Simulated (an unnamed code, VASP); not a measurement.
**TaGaMo3: VASP beside the unnamed code**

```
Ta Ga Mo
1.0
     4.17251    0.00000    0.00000
     0.00000    4.17251    0.00000
     0.00000    0.00000    4.17251
Ta Ga Mo
1 1 3
Direct
  0.50000 0.50000 0.50000
  0.00000 0.00000 0.00000
  0.00000 0.50000 0.50000
  0.50000 0.50000 0.00000
  0.50000 0.00000 0.50000
```

Change from the starting cell: species swapped into the TlHPd3 type (Pm-3m, No. 221).

Alike in both runs: task relaxation of cell and atoms; functional PBE; k mesh 4 × 4 × 4; occupations gaussian, width 0.1 eV; no spin polarisation.

|  | VASP | unnamed code |
| --- | --- | --- |
| version | VASP 6.6.1 | unnamed code |
| potentials or method | VASP PAW PBE potentials, release 64 (Ta_pv, Ga_d, Mo_sv), cutoff 600 eV | scalar-relativistic, plane waves, PAW |
| valence electrons in the cell | 66 | 68 |

The unnamed code gave:

```
gap on the k mesh at the Fermi level, each at its own relaxed structure (eV) : none
relaxed volume (Å³/atom)                                                     : 21.46
relaxed cell length with the largest relative difference (Å)                 : 4.752
```

**Question.** Estimate VASP's values.

**Answer.** gap on the k mesh at the Fermi level, each at its own relaxed structure (eV): none; relaxed volume (Å³/atom): 21.53; relaxed cell length with the largest relative difference (Å): 4.757.

A gap of «none» marks a metal or a gap that the smearing closes. VASP's potentials hold 66 valence electrons a cell and the unnamed code's 68, so a difference there can come from the potentials and not from the codes.

The k mesh is coarse, so the values compare programs but aren't converged. Spin-orbit coupling is off throughout. Noted on VASP's run: the volume moved by over 15 %.

Time and hardware:

- unnamed code: 25 s of wall time on 1 thread of an Intel Xeon Platinum 8259CL (Skylake/Cascade Lake), started by `dft run input.yaml --threads 1 --pin off --max-ram 2560MiB --backend cpu --events-out ev --progress --plain --runs-dir out`.

Each time is that of a single run on a host shared with other jobs, which can slow it. The unnamed code's time covers its whole relaxation, of 8 steps. The unnamed code was a development build.
